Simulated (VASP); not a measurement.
The system is WC4.

```
W C
1.0
     4.21463    0.00000    0.00000
     0.00000    4.21463    0.00000
     0.00000    0.00000    4.21463
W C
1 4
Direct
  0.00000 0.00000 0.00000
  0.25000 0.25000 0.25000
  0.75000 0.75000 0.25000
  0.25000 0.75000 0.75000
  0.75000 0.25000 0.75000
```

The cell was generated, and may not be a known phase.

```yaml
Program: VASP 6.6.1
Task: relaxation of cell and atoms
Functional: PBE
Potentials_or_basis: VASP PAW PBE potentials, release 64 (W_sv, C)
Cutoff: 600 eV
k_mesh: 4 × 4 × 4
Occupations: gaussian, width 0.1 eV
Spin: no spin polarisation
```

At the start: pressure 13.3 GPa; volume 14.97 Å³/atom.

Task: Where does the relaxation end?

Result: Over 16 steps the energy falls by 2090.8 meV/atom and the volume is 8.93 Å³/atom (-40.4 %); space group P-43m (No. 215, to 0.1 Å) before and after.

Step by step:
| step | energy change (eV) | largest force (eV/Å) | pressure (GPa) | volume (Å³) |
| --- | --- | --- | --- | --- |
| 1 | 0.0000 | 4.0841 | 13.30 | 74.86 |
| 2 | 0.5487 | 1.7225 | -23.34 | 89.16 |
| 3 | -0.7818 | 0.5722 | -7.87 | 80.18 |
| 4 | -0.7850 | 0.7100 | -7.01 | 79.88 |
| 5 | -1.2165 | 1.0553 | -8.22 | 74.46 |
| 6 | -3.1405 | 3.1643 | -7.97 | 59.68 |
| 7 | -8.0550 | 5.4409 | 78.30 | 36.25 |
| 8 | -8.0060 | 7.4945 | 47.95 | 38.95 |
| 9 | -8.1055 | 6.1934 | 69.53 | 36.90 |
| 10 | -9.1267 | 4.1816 | 50.22 | 38.30 |
| 11 | -10.3355 | 1.4550 | 14.96 | 42.71 |
| 12 | -10.4200 | 0.6128 | 8.14 | 43.48 |
| 13 | -10.4512 | 0.2349 | 1.11 | 44.37 |
| 14 | -10.4512 | 0.2050 | 1.35 | 44.34 |
| 15 | -10.4528 | 0.1298 | 0.88 | 44.45 |
| 16 | -10.4539 | 0.0038 | 0.04 | 44.63 |

Final structure:
```xyz
5
Lattice="3.5472 0.0000 0.0000 0.0000 3.5472 0.0000 0.0000 0.0000 3.5472" Properties=species:S:1:pos:R:3 pbc="T T T"
W     0.0000    0.0000    0.0000
C     1.2272    1.2272    1.2272
C     2.3200    2.3200    1.2272
C     1.2272    2.3200    2.3200
C     2.3200    1.2272    2.3200
```

Caveat: the k points lie up to 0.44 Å⁻¹ apart in the final cell, too coarse for converged energies and pressures of a metal; the volume moved by over 15 % at a fixed basis, so the end points are rough.

Time and hardware: the PBE cell relaxation behind this (5 atoms in its input) took 3.5 min of wall time on one MPI rank of Intel Xeon 8481C. Command: `mpirun -np 1 vasp_std > vasp.out`. The host was shared, so the time is rough.
